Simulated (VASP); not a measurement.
# Sr4CaTi3O12 (a cell with a defect) in VASP: single point with PBEsol

Aim: the single point of Sr4CaTi3O12 (a cell with a defect) with PBEsol.

All numbers are computed with VASP 6.6.1; they aren't measurements. Logs are shortened: lines on timing, memory, paths and dates and some standing lists are left out, and cuts for length are marked.

### 1 The cell of the first run

The cell holds a defect, 40 atoms: a = 7.783 Å, b = 7.783 Å, c = 7.783 Å, α = 90.00°, β = 90.00°, γ = 90.00°.

### 2 Single point, PBEsol, collinear spin

Input file INCAR:

```
SYSTEM = Sr4CaTi3O12
PREC = Accurate
ENCUT = 520
EDIFF = 1E-6
ISMEAR = -1
SIGMA = 0.05
LREAL = Auto
LASPH = .TRUE.
NELM = 150
ALGO = Normal
ISIF = 2
LWAVE = .FALSE.
LCHARG = .FALSE.
ISPIN = 2
MAGMOM = 0 0 0 0 0 0 0 0 0.167 0.167 0 0 0 0 0 0 0.167 0.167 0 0 0 0 0 0 0.167 0.167 0 0 0.167 0.167 0 0 0.167 0.167 0.167 0.167 0 0 0 0
LORBIT = 11
NUPDOWN = 2.0
LMAXMIX = 4
GGA = PS
ISYM = 0
NBANDS = 188
```

Input file KPOINTS:

```
Automatic mesh
0
Gamma
  1 1 1
  0.25 0.25 0.25
```

Input file POSCAR:

```
Sr4CaTi3O12
1.0
    7.7828210000      0.0000000000      0.0000000000
    0.0000000000      7.7828210000      0.0000000000
    0.0000000000      0.0000000000      7.7828210000
Sr Ca Ti O
8 2 6 24
Direct
    0.9984310000      0.9928760000      0.9978630000
    0.9958090000      0.9593850000      0.5010510000
    0.9967140000      0.5092680000      0.0004090000
    0.9939750000      0.5395370000      0.4992470000
    0.4990510000      0.9946900000      0.9994960000
    0.5126830000      0.9795500000      0.5037540000
    0.4977600000      0.5059620000      0.0044260000
    0.5138070000      0.5183490000      0.5001570000
    0.2481940000      0.2470840000      0.2695120000
    0.2436080000      0.2524900000      0.7328360000
    0.2503190000      0.7451520000      0.2445380000
    0.2527960000      0.7549910000      0.7550150000
    0.7575170000      0.2503160000      0.2378820000
    0.7525820000      0.2500590000      0.7669980000
    0.7469430000      0.7517510000      0.2437260000
    0.7488710000      0.7490530000      0.7567870000
    0.3136280000      0.2483230000      0.9997820000
    0.0529970000      0.2496080000      0.4997030000
    0.2425020000      0.7526820000      0.9997470000
    0.2614150000      0.7470360000      0.4998400000
    0.6834420000      0.2512650000      0.0021150000
    0.8639260000      0.2494230000      0.4983680000
    0.7637930000      0.7484040000      0.0002550000
    0.7430680000      0.7510690000      0.5005390000
    0.9831840000      0.2523810000      0.1723750000
    0.9762190000      0.2516820000      0.8247420000
    0.0022860000      0.7456860000      0.2524060000
    0.9985930000      0.7498660000      0.7486720000
    0.5378240000      0.2471750000      0.3438270000
    0.5263600000      0.2495770000      0.6639300000
    0.5069610000      0.7554060000      0.2315060000
    0.5038150000      0.7502010000      0.7693320000
    0.2585940000      0.9774660000      0.3032480000
    0.2525740000      0.9832730000      0.7158060000
    0.2702480000      0.5160270000      0.2742360000
    0.2538460000      0.5224140000      0.6975210000
    0.7585400000      0.9985370000      0.2444300000
    0.7485270000      0.9990700000      0.7561720000
    0.7501650000      0.5015660000      0.2479340000
    0.7492180000      0.5011600000      0.7511980000
```

Potentials or basis: VASP PAW PBE potentials, release 64 (Sr_sv, Ca_sv, Ti_sv, O).

Run with:

```sh
> cat potpaw_PBE.64/Sr_sv/POTCAR potpaw_PBE.64/Ca_sv/POTCAR potpaw_PBE.64/Ti_sv/POTCAR potpaw_PBE.64/O/POTCAR > POTCAR
> mpirun -np 1 vasp_std > vasp.out
```

OUTCAR:

```text
SYSTEM = Sr4CaTi3O12
   PREC = Accurate
   ENCUT = 520
   EDIFF = 1E-6
   ISMEAR = -1
   LREAL = Auto
   LASPH = .TRUE.
   NELM = 150
   ISIF = 2
   ISPIN = 2
   LORBIT = 11
   NUPDOWN = 2.0
   GGA = PS
   ISYM = 0

 ion  position               nearest neighbor table
   1  0.998  0.993  0.998-  26 2.43  25 2.44  23 2.64  19 2.67  37 2.68  38 2.71  28 2.71  27 2.76
                            34 2.96  33 3.12  17 3.16  21 3.17  16 3.30  14 3.30  12 3.30  15 3.32
   2  0.996  0.959  0.501-  18 2.30  22 2.48  28 2.52  24 2.55  27 2.55  33 2.56  34 2.61  20 2.65
                            37 2.74  38 2.78  16 3.21  15 3.22  12 3.23   4 3.27  11 3.27  26 3.40
   3  0.997  0.509  0.000-  25 2.41  26 2.43  23 2.60  27 2.69  19 2.69  28 2.71  39 2.72  40 2.73
                            35 3.01  36 3.09  21 3.16  17 3.20  16 3.29  11 3.30  15 3.31  13 3.31
   4  0.994  0.540  0.499-  18 2.30  22 2.47  27 2.50  28 2.54  36 2.55  24 2.55  20 2.63  39 2.74
                            40 2.75  35 2.78  16 3.21  15 3.22  11 3.24   2 3.27  12 3.29  26 3.38
   5  0.499  0.995  0.999-  17 2.45  21 2.46  31 2.59  32 2.61  38 2.71  19 2.74  37 2.78  23 2.81
                            34 2.93  33 3.02  12 3.28  30 3.29  15 3.30  16 3.32  14 3.33  29 3.34
   6  0.513  0.980  0.504-  29 2.43  30 2.45  33 2.52  24 2.53  34 2.61  20 2.66  38 2.69  32 2.73
                            31 2.74  37 2.79  16 3.24  15 3.25  12 3.31  11 3.40  22 3.45   9 3.45
   7  0.498  0.506  0.004-  21 2.45  17 2.46  31 2.63  32 2.64  39 2.73  35 2.75  19 2.76  40 2.78
                            23 2.80  36 3.05  11 3.27  15 3.30  30 3.32  16 3.33  29 3.34  12 3.34
   8  0.514  0.518  0.500-  29 2.44  30 2.45  36 2.54  24 2.54  35 2.59  20 2.65  40 2.68  39 2.69
                            32 2.77  31 2.79  16 3.25  15 3.25  11 3.36  12 3.38  22 3.44   9 3.46
   9  0.248  0.247  0.270-  35 2.10  33 2.12  17 2.16  25 2.20  29 2.33  18 2.35   6 3.45   8 3.46
                             5 3.48   7 3.48   2 3.48   1 3.49   4 3.51   3 3.52
  10  0.244  0.252  0.733-  34 2.10  36 2.12  17 2.15  26 2.20  30 2.27  18 2.34   1 3.46   8 3.46
                             3 3.47   4 3.47   6 3.48   2 3.49   7 3.50   5 3.51
  11  0.250  0.745  0.245-  35 1.80  33 1.87  19 1.91  27 1.93  20 1.99  31 2.00   4 3.24   7 3.27
                             2 3.27   3 3.30   5 3.34   1 3.35   8 3.36   6 3.40
  12  0.253  0.755  0.755-  34 1.80  36 1.86  19 1.91  32 1.96  28 1.98  20 1.99   2 3.23   5 3.28
                             4 3.29   1 3.30   6 3.31   7 3.34   3 3.36   8 3.38
  13  0.758  0.250  0.238-  25 1.83  29 1.90  21 1.92  39 1.96  37 1.96  22 2.19   3 3.31   1 3.32
                             7 3.37   5 3.38   8 3.48   6 3.51   4 3.55   2 3.57
  14  0.753  0.250  0.767-  26 1.80  21 1.91  30 1.93  38 1.96  40 1.96  22 2.26   1 3.30   3 3.31
                             5 3.33   7 3.36   6 3.48   8 3.48   4 3.60   2 3.60
  15  0.747  0.752  0.244-  31 1.87  23 1.90  37 1.92  39 1.95  27 1.99  24 2.00   2 3.22   4 3.22
                             6 3.25   8 3.25   7 3.30   5 3.30   3 3.31   1 3.32
  16  0.749  0.749  0.757-  23 1.90  32 1.91  40 1.93  28 1.94  38 1.95  24 1.99   4 3.21   2 3.21
                             6 3.24   8 3.25   3 3.29   1 3.30   5 3.32   7 3.33
  17  0.314  0.248  1.000-  10 2.15   9 2.16   5 2.45   7 2.46   1 3.16   3 3.20
  18  0.053  0.250  0.500-  22 1.47   2 2.30   4 2.30  10 2.34   9 2.35
  19  0.243  0.753  1.000-  12 1.91  11 1.91   1 2.67   3 2.69   5 2.74   7 2.76
  20  0.261  0.747  0.500-  12 1.99  11 1.99   4 2.63   2 2.65   8 2.65   6 2.66
  21  0.683  0.251  0.002-  14 1.91  13 1.92   7 2.45   5 2.46   3 3.16   1 3.17
  22  0.864  0.249  0.498-  18 1.47  13 2.19  14 2.26   4 2.47   2 2.48   8 3.44   6 3.45
  23  0.764  0.748  0.000-  16 1.90  15 1.90   3 2.60   1 2.64   7 2.80   5 2.81
  24  0.743  0.751  0.501-  16 1.99  15 2.00   6 2.53   8 2.54   2 2.55   4 2.55
  25  0.983  0.252  0.172-  13 1.83   9 2.20   3 2.41   1 2.44   4 3.39   2 3.43
  26  0.976  0.252  0.825-  14 1.80  10 2.20   1 2.43   3 2.43   4 3.38   2 3.40
  27  0.002  0.746  0.252-  11 1.93  15 1.99   4 2.50   2 2.55   3 2.69   1 2.76
  28  0.999  0.750  0.749-  16 1.94  12 1.98   2 2.52   4 2.54   1 2.71   3 2.71
[... 10 lines left out ...]
  39  0.750  0.502  0.248-  15 1.95  13 1.96   8 2.69   3 2.72   7 2.73   4 2.74
  40  0.749  0.501  0.751-  16 1.93  14 1.96   8 2.68   3 2.73   4 2.75   7 2.78

IMPORTANT INFORMATION: All symmetrisations will be switched off!
NOSYMM: (Re-)initialisation of all symmetry stuff for point group C_1.

----------------------------------------------------------------------------------------

                                     Primitive cell

  volume of cell :     471.4234

  direct lattice vectors                    reciprocal lattice vectors
     7.782821000  0.000000000  0.000000000     0.128488115  0.000000000  0.000000000
     0.000000000  7.782821000  0.000000000     0.000000000  0.128488115  0.000000000
     0.000000000  0.000000000  7.782821000     0.000000000  0.000000000  0.128488115

  length of vectors
     7.782821000  7.782821000  7.782821000     0.128488115  0.128488115  0.128488115

  position of ions in fractional coordinates (direct lattice)
     0.998431000  0.992876000  0.997863000
     0.995809000  0.959385000  0.501051000
     0.996714000  0.509268000  0.000409000
     0.993975000  0.539537000  0.499247000
     0.499051000  0.994690000  0.999496000
     0.512683000  0.979550000  0.503754000
[... 32 lines left out ...]
     0.750165000  0.501566000  0.247934000
     0.749218000  0.501160000  0.751198000

  ion indices of the primitive-cell ions
   primitive index   ion index
                 1           1
                 2           2
                 3           3
                 4           4
                 5           5
                 6           6
[... 32 lines left out ...]
                39          39
[... 58 lines left out ...]
   ISIF   =      2    stress and relaxation
   ISYM   =      0    0-nonsym 1-usesym 2-fastsym
   POTIM  = 0.5000    time-step for ionic-motion
   TEBEG  =    0.0;   TEEND  =   0.0 temperature during run
   PSTRESS=    0.0 pullay stress
   NELECT =     316.0000    total number of electrons
   NUPDOWN=       2.0000    fix difference up-down
   EMIN   =  10.00;   EMAX   =-10.00  energy-range for DOS
   EFERMI =   0.00;   METHOD = LEGACY
   ISMEAR =    -1;   SIGMA  =   0.05  broadening in eV -4-tet -1-fermi 0-gaus
   EFERMI_NEDOS =   21; number of points for ismear=-14 and -15
   IALGO  =     38    algorithm
   IMIX   =      4    mixing-type and parameters
     AMIX     =   0.40;   BMIX     =  1.00
     AMIX_MAG =   1.60;   BMIX_MAG =  1.00
  volume/ion in A,a.u.               =      11.79        79.53
  Fermi-wavevector in a.u.,A,eV,Ry     =   1.432738  2.707482 27.929203  2.052739
  Thomas-Fermi vector in A             =   2.552333
   LORBIT       =     11    0 simple, 1 ext, 2 COOP (PROOUT), +10 PAW based schemes
   GGA     = PS    functional components
   LHFCALC =     F    Hartree Fock is set to
   AEXX    =    0.0000 exact exchange contribution
   IVDW    =     0    specifies the selected vdW correction
   LEPSILON=     F    determine dielectric tensor
   LRPA    =     F    only Hartree local field effects (RPA)
 spin polarized calculation
  energy-cutoff  :      520.00
  volume of cell :      471.42
 maximum number of plane-waves:     12704
 NGX is ok and might be reduce to    60

 number of electron     316.0000040 magnetization       1.9999998

 Free energy of the ion-electron system (eV)
  ---------------------------------------------------
  ext. energy  EPLUGINS =         0.00000000
  ---------------------------------------------------
  free energy    TOTEN  =      -309.88580355 eV

  energy without entropy =     -309.85911039  energy(sigma->0) =     -309.87245697

 E-fermi :   3.7660     XC(G=0): -11.5301

 val. band max:        3.6325152875   @ k =  -0.2500  -0.2500   0.2500
 cond. band min:       3.8728065533   @ k =  -0.2500  -0.2500   0.2500
 fundamental gap:      0.2402912659
 Fermi energy:         4.9122280951

 spin component 1

 k-point     1 :       0.2500    0.2500    0.2500
  band No.  band energies     occupation
      1     -52.3839      1.00000
      2     -52.3551      1.00000
      3     -52.0311      1.00000
      4     -52.0151      1.00000
      5     -52.0028      1.00000
      6     -51.9940      1.00000
[... 681 lines left out ...]
    169       7.4930      0.00000
    170       7.7555      0.00000
 Fermi energy:         3.7659690013

 spin component 2

 k-point     1 :       0.2500    0.2500    0.2500
  band No.  band energies     occupation
      1     -52.3859      1.00000
      2     -52.3571      1.00000
      3     -52.0463      1.00000
      4     -52.0298      1.00000
      5     -52.0158      1.00000
      6     -52.0081      1.00000
[... 681 lines left out ...]
    169       7.4991      0.00000
    170       7.7593      0.00000
 [bands above 170 left out]

------------------------ aborting loop because EDIFF is reached ----------------------------------------

  FORCE on cell =-STRESS in cart. coord.  units (eV):
  Direction    XX          YY          ZZ          XY          YZ          ZX
  --------------------------------------------------------------------------------------
  -------------------------------------------------------------------------------------
  Total       26.8200901     51.4098746     24.9753455     -0.0021621      0.3209745      0.2573103
  in kB       91.1506328    174.7213595     84.8810926     -0.0073483      1.0908625      0.8744935
  external PRESSURE =     116.9176950 kB  Pullay stress =       0.0000000 kB

 VOLUME and BASIS-vectors are now :
 -----------------------------------------------------------------------------
  energy-cutoff  :      520.00
  volume of cell :      471.42
      direct lattice vectors                 reciprocal lattice vectors
     7.782821000  0.000000000  0.000000000     0.128488115  0.000000000  0.000000000
     0.000000000  7.782821000  0.000000000     0.000000000  0.128488115  0.000000000
     0.000000000  0.000000000  7.782821000     0.000000000  0.000000000  0.128488115

 POSITION                                       TOTAL-FORCE (eV/Angst)
 -----------------------------------------------------------------------------------
      7.77061      7.72738      7.76619         0.013706     -0.014341      0.035005
      7.75020      7.46672      3.89959        -0.017027     -0.053248     -0.024980
      7.75725      3.96354      0.00318         0.056868      0.030171      0.004768
      7.73593      4.19912      3.88555        -0.015533      0.052628      0.034496
      3.88402      7.74149      7.77890        -0.010010      0.010688     -0.012552
      3.99012      7.62366      3.92063         0.007298      0.000224     -0.003302
[... 32 lines left out ...]
      5.83840      3.90360      1.92963         0.017925      0.013576     -0.035151
      5.83103      3.90044      5.84644        -0.015529      0.021267      0.028117
 -----------------------------------------------------------------------------------
    total drift:                               -0.018598     -0.018858     -0.009919

  FREE ENERGIE OF THE ION-ELECTRON SYSTEM (eV)
  ---------------------------------------------------
  free  energy   TOTEN  =      -309.8858035531 eV

  energy  without entropy=     -309.8591103930  energy(sigma->0) =     -309.87245697

 total charge

# of ion       s       p       d       tot
------------------------------------------
    1        2.004   5.774   0.249   8.027
    2        2.009   5.802   0.308   8.119
    3        2.004   5.776   0.252   8.033
    4        2.009   5.801   0.307   8.117
    5        2.004   5.773   0.250   8.027
    6        2.008   5.788   0.276   8.072
[... 32 lines left out ...]
   39        1.559   3.478   0.000   5.037
   40        1.560   3.479   0.000   5.039
--------------------------------------------------
tot         71.252 179.326  14.276 264.854

 magnetization (x)

# of ion       s       p       d       tot
------------------------------------------
    1       -0.000   0.000  -0.000  -0.000
    2       -0.000  -0.000  -0.001  -0.002
    3       -0.000   0.000  -0.000  -0.000
    4       -0.000  -0.000  -0.001  -0.002
    5       -0.000   0.000  -0.000  -0.000
    6       -0.001   0.000  -0.002  -0.002
[... 32 lines left out ...]
   39        0.000   0.009   0.000   0.009
   40        0.000   0.007   0.000   0.007
--------------------------------------------------
tot          0.022   1.753  -0.078   1.697
```

It took 44 min on 1 thread of Oxide Virtual Turin-like, shared host; peak memory 0.92 GiB.

What came out:

```yaml
Free_energy: -309.8858 eV
Pressure: 11.7 GPa
Largest_force: 0.214 eV/Å
Net_moment: 2.00 μB per cell
Site_moments: Sr -0.00; Ca +0.01, +0.00; Ti -0.02, -0.01, -0.00 (each value once); O +0.21, +0.02, +0.01, +0.43, +0.00, +0.09, +0.07, +0.23, +0.16, +0.04, +0.17 (each value once) μB
Valence_electrons_inside_the_program's_atomic_spheres: Sr 8.03, 8.12, 8.07, 8.02 (each value once); Ca 8.41, 8.42; Ti 10.55, 10.42, 10.44, 10.43 (each value once); O 4.97, 4.98, 5.06, 4.93, 5.07, 5.04, 5.05, 4.99, 5.02 (each value once)
```

Forces in eV/Å, atoms in the order of the input:
```
Sr   0.014 -0.014  0.035
Sr  -0.017 -0.053 -0.025
Sr   0.057  0.030  0.005
Sr  -0.016  0.053  0.034
Sr  -0.010  0.011 -0.013
Sr   0.007  0.000 -0.003
Sr  -0.046 -0.013 -0.005
Sr   0.021  0.029 -0.016
Ca   0.054 -0.053 -0.037
Ca   0.017  0.088  0.019
Ti   0.012  0.152  0.052
Ti  -0.001 -0.138  0.020
Ti   0.106  0.021 -0.109
Ti  -0.192  0.002 -0.090
Ti   0.043 -0.038  0.049
Ti   0.009 -0.012 -0.019
O    0.029 -0.020  0.076
O    0.197  0.016 -0.017
O   -0.004 -0.003 -0.005
O    0.011  0.025 -0.016
O    0.033  0.009 -0.035
O   -0.210 -0.014  0.029
O   -0.006 -0.012 -0.019
O   -0.005  0.006 -0.005
O   -0.164 -0.027  0.135
O    0.157  0.005  0.002
O   -0.040  0.009 -0.041
O    0.004  0.008  0.016
O   -0.195 -0.043 -0.020
O    0.196  0.026 -0.005
O   -0.022 -0.017 -0.008
O   -0.013  0.000 -0.007
O   -0.026 -0.033 -0.011
O    0.030  0.024 -0.007
O   -0.038 -0.026  0.033
O    0.013 -0.032  0.003
O   -0.043  0.006  0.034
O    0.035 -0.006 -0.023
O    0.018  0.014 -0.035
O   -0.016  0.021  0.028
```

Caveat: the k points lie up to 0.40 Å⁻¹ apart; the PAW data sets were made with another functional, which shifts forces and pressure a little; the total moment is fixed, so each spin has its own Fermi level and the state may be an excited one.
